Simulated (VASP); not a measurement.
# CoO (Fm-3m) in VASP: single point with LDA+U

Aim: the single point of CoO with LDA+U.

All numbers are computed with VASP 6.6.1; they aren't measurements. Logs are shortened: lines on timing, memory, paths and dates and some standing lists are left out, and cuts for length are marked.

## Step 1: The cell of the first run

The structure is cubic, space group Fm-3m (No. 225). The conventional cell has a = 4.263 Å, b = 4.263 Å, c = 4.263 Å, α = 90.00°, β = 90.00°, γ = 90.00°. Co (site symmetry m-3m) has 6 O at 2.13 Å within 2.8 Å. O (site symmetry m-3m) has 6 Co at 2.13 Å within 2.8 Å.

## Step 2: Single point, LDA+U

INCAR reads:

```
SYSTEM = CoO
  PREC = Accurate
  ENCUT = 520
  EDIFF = 1E-7
  ISMEAR = 0
  SIGMA = 0.05
  LREAL = .FALSE.
  LASPH = .TRUE.
  NELM = 150
  ALGO = Normal
  ISIF = 2
  LWAVE = .FALSE.
  LCHARG = .FALSE.
  LMAXMIX = 4
  LDAU = .TRUE.
  LDAUTYPE = 2
  LDAUL = 2 -1
  LDAUU = 4 0
  LDAUJ = 0 0
  LDAUPRINT = 1
  GGA = CA
  NBANDS = 14
```

KPOINTS reads:

```
Automatic mesh
0
G
  8 8 8
  0 0 0
```

POSCAR reads:

```
CoO
1.0
    0.0000000000      2.1315016600      2.1315016600
    2.1315016600      0.0000000000      2.1315016600
    2.1315016600      2.1315016600      0.0000000000
Co O
1 1
Direct
    0.0000000000      0.0000000000      0.0000000000
    0.5000000000      0.5000000000      0.5000000000
```

Potentials or basis: VASP PAW LDA potentials, release 64 (Co, O).

Launch:

```console
cat potpaw_LDA.64/Co/POTCAR potpaw_LDA.64/O/POTCAR > POTCAR
mpirun -np 1 vasp_std > vasp.out
```

OUTCAR:

```text
SYSTEM = CoO
   PREC = Accurate
   ENCUT = 520
   EDIFF = 1E-7
   ISMEAR = 0
   LREAL = .FALSE.
   LASPH = .TRUE.
   NELM = 150
   ISIF = 2
   GGA = CA

 ion  position               nearest neighbor table
   1  0.000  0.000  0.000-   2 2.13   2 2.13   2 2.13   2 2.13   2 2.13   2 2.13
   2  0.500  0.500  0.500-   1 2.13   1 2.13   1 2.13   1 2.13   1 2.13   1 2.13

  LATTYP: Found a face centered cubic cell.
 ALAT       =     4.2630033200

  Lattice vectors:

 A1 = (   0.0000000000,   2.1315016600,   2.1315016600)
 A2 = (   2.1315016600,   0.0000000000,   2.1315016600)
 A3 = (   2.1315016600,   2.1315016600,   0.0000000000)

Analysis of symmetry for initial positions (statically):
=====================================================================
 Subroutine PRICEL returns:
 Original cell was already a primitive cell.

 Routine SETGRP: Setting up the symmetry group for a
 face centered cubic supercell.

 Subroutine GETGRP returns: Found 48 space group operations
 (whereof 48 operations were pure point group operations)
 out of a pool of 48 trial point group operations.

The static configuration has the point symmetry O_h .

Analysis of symmetry for dynamics (positions and initial velocities):
=====================================================================
 Subroutine PRICEL returns:
 Original cell was already a primitive cell.

 Routine SETGRP: Setting up the symmetry group for a
 face centered cubic supercell.

 Subroutine GETGRP returns: Found 48 space group operations
 (whereof 48 operations were pure point group operations)
 out of a pool of 48 trial point group operations.

The dynamic configuration has the point symmetry O_h .

 Subroutine INISYM returns: Found 48 space group operations
 (whereof 48 operations are pure point group operations),
 and found     1 'primitive' translations

----------------------------------------------------------------------------------------

                                     Primitive cell

[... 150 lines left out ...]
 -0.0000  0.0000  0.0000  0.9594  0.0000
  0.0000  0.0000 -0.0000  0.0000  0.4094

 occupancies and eigenvectors

  o =  0.4094  v =  0.0000 -0.0000  0.9995 -0.0000  0.0322  0.0000  0.0000  0.0000  0.0000  0.0000      0.0000  0.0000  0.0000  0.0000  0.0000  0.0000  0.0000  0.0000  0.0000  0.0000
  o =  0.4094  v =  0.0000  0.0000  0.0000  0.0000  0.0000  0.0000 -0.0000  0.9995 -0.0000  0.0322      0.0000  0.0000  0.0000  0.0000  0.0000  0.0000  0.0000  0.0000  0.0000  0.0000
  o =  0.4094  v =  0.0000 -0.0000 -0.0322 -0.0000  0.9995  0.0000  0.0000  0.0000  0.0000  0.0000      0.0000  0.0000  0.0000  0.0000  0.0000  0.0000  0.0000  0.0000  0.0000  0.0000
  o =  0.4094  v =  0.0000  0.0000  0.0000  0.0000  0.0000  0.0000 -0.0000 -0.0322 -0.0000  0.9995      0.0000  0.0000  0.0000  0.0000  0.0000  0.0000  0.0000  0.0000  0.0000  0.0000
  o =  0.9594  v =  1.0000  0.0000  0.0000  0.0000  0.0000  0.0000  0.0000  0.0000  0.0000  0.0000      0.0000  0.0000  0.0000  0.0000  0.0000  0.0000  0.0000  0.0000  0.0000  0.0000
  o =  0.9594  v =  0.0000  0.0000  0.0000  0.0000  0.0000  1.0000  0.0000  0.0000  0.0000  0.0000      0.0000  0.0000  0.0000  0.0000  0.0000  0.0000  0.0000  0.0000  0.0000  0.0000
  o =  0.9594  v =  0.0000  0.0000  0.0000  0.0000  0.0000  0.0000 -0.9792 -0.0000  0.2031 -0.0000      0.0000  0.0000  0.0000  0.0000  0.0000  0.0000  0.0000  0.0000  0.0000  0.0000
  o =  0.9594  v =  0.0000 -0.9792 -0.0000  0.2031 -0.0000  0.0000  0.0000  0.0000  0.0000  0.0000      0.0000  0.0000  0.0000  0.0000  0.0000  0.0000  0.0000  0.0000  0.0000  0.0000
  o =  0.9594  v =  0.0000  0.0000  0.0000  0.0000  0.0000  0.0000 -0.2031 -0.0000 -0.9792 -0.0000      0.0000  0.0000  0.0000  0.0000  0.0000  0.0000  0.0000  0.0000  0.0000  0.0000
  o =  0.9594  v =  0.0000 -0.2031 -0.0000 -0.9792 -0.0000  0.0000  0.0000  0.0000  0.0000  0.0000      0.0000  0.0000  0.0000  0.0000  0.0000  0.0000  0.0000  0.0000  0.0000  0.0000

 number of electron      15.0000008 magnetization

 Free energy of the ion-electron system (eV)
  ---------------------------------------------------
  ext. energy  EPLUGINS =         0.00000000
  ---------------------------------------------------
  free energy    TOTEN  =       -11.72314255 eV

  energy without entropy =      -11.71836090  energy(sigma->0) =      -11.72075173

 E-fermi :   7.4496     XC(G=0): -12.8630

 val. band max:        7.4170234732   @ k =  -0.2500   0.3750   0.1250
 cond. band min:       7.4614694627   @ k =  -0.3750   0.3750   0.1250
 fundamental gap:      0.0444459895
 Fermi energy:         7.4496009598

 k-point     1 :       0.0000    0.0000    0.0000
  band No.  band energies     occupation
      1     -12.5928      2.00000
      2       4.1241      2.00000
      3       4.1241      2.00000
      4       4.1241      2.00000
      5       4.3448      2.00000
      6       4.3448      2.00000
      7       4.3448      2.00000
      8       6.4993      2.00000
      9       6.4994      2.00000
     10       8.7247      0.00000
     11      24.3194      0.00000
     12      24.8272      0.00000
     13      24.8273      0.00000
     14      24.8273      0.00000
[... 377 lines left out ...]
      1     -11.2834      2.00000
      2      -0.0628      2.00000
      3       1.6035      2.00000
      4       2.1492      2.00000
      5       5.1994      2.00000
      6       5.2017      2.00000
      7       5.6026      2.00000
      8       7.9813      0.00000
      9       8.5946      0.00000
     10      14.7995      0.00000
     11      16.3814      0.00000
     12      18.5974      0.00000
     13      21.6297      0.00000
     14      28.0745      0.00000

 [... further k-points ...]
[... 5 lines left out ...]
  --------------------------------------------------------------------------------------
  -------------------------------------------------------------------------------------
  Total       -4.5434150     -4.5434150     -4.5434150     -0.0000000      0.0000000     -0.0000000
  in kB     -375.8425682   -375.8425682   -375.8425682     -0.0000000      0.0000000     -0.0000000
  external PRESSURE =    -375.8425682 kB  Pullay stress =       0.0000000 kB

 VOLUME and BASIS-vectors are now :
 -----------------------------------------------------------------------------
  energy-cutoff  :      520.00
  volume of cell :       19.37
      direct lattice vectors                 reciprocal lattice vectors
     0.000000000  2.131501660  2.131501660    -0.234576407  0.234576407  0.234576407
     2.131501660  0.000000000  2.131501660     0.234576407 -0.234576407  0.234576407
     2.131501660  2.131501660  0.000000000     0.234576407  0.234576407 -0.234576407

 POSITION                                       TOTAL-FORCE (eV/Angst)
 -----------------------------------------------------------------------------------
      0.00000      0.00000      0.00000         0.000000      0.000000      0.000000
      2.13150      2.13150      2.13150        -0.000000     -0.000000     -0.000000
 -----------------------------------------------------------------------------------
    total drift:                                0.000000     -0.000000     -0.000000

  FREE ENERGIE OF THE ION-ELECTRON SYSTEM (eV)
  ---------------------------------------------------
  free  energy   TOTEN  =       -11.7231425530 eV

  energy  without entropy=      -11.7183609023  energy(sigma->0) =      -11.72075173
```

stdout:

```text
POSCAR found type information on POSCAR CoO
 POSCAR found :  2 types and       2 ions
 scaLAPACK will be used
 LDA part: xc-table for (Slater(with rela. corr.)+CA(PZ))
 , standard interpolation
 POSCAR, INCAR and KPOINTS ok, starting setup
 FFT: planning ... GRIDC
 FFT: planning ... GRID_SOFT
 FFT: planning ... GRID
 WAVECAR not read
 entering main loop
```

Wall time 9.6 s (1 thread of Intel Xeon 8259CL, shared host); peak memory 0.13 GiB.

Results:

* Free energy: -11.7231 eV
* Pressure: -37.6 GPa

Eigenvalues of the final occupation matrices:
```
    site  spin  trace               eigenvalues
site 1 d     1   3.70  0.41 0.41 0.96 0.96 0.96
site 1 d     2   3.70  0.41 0.41 0.96 0.96 0.96
```

Caveat: an odd number of electrons without spin polarisation forces a metal; a magnetic or distorted state may lie lower; the run has no spin polarisation; U without spin polarisation on a metal has little footing. Spin polarisation is off, so any magnetic state and its effect on volume and gap are missing.
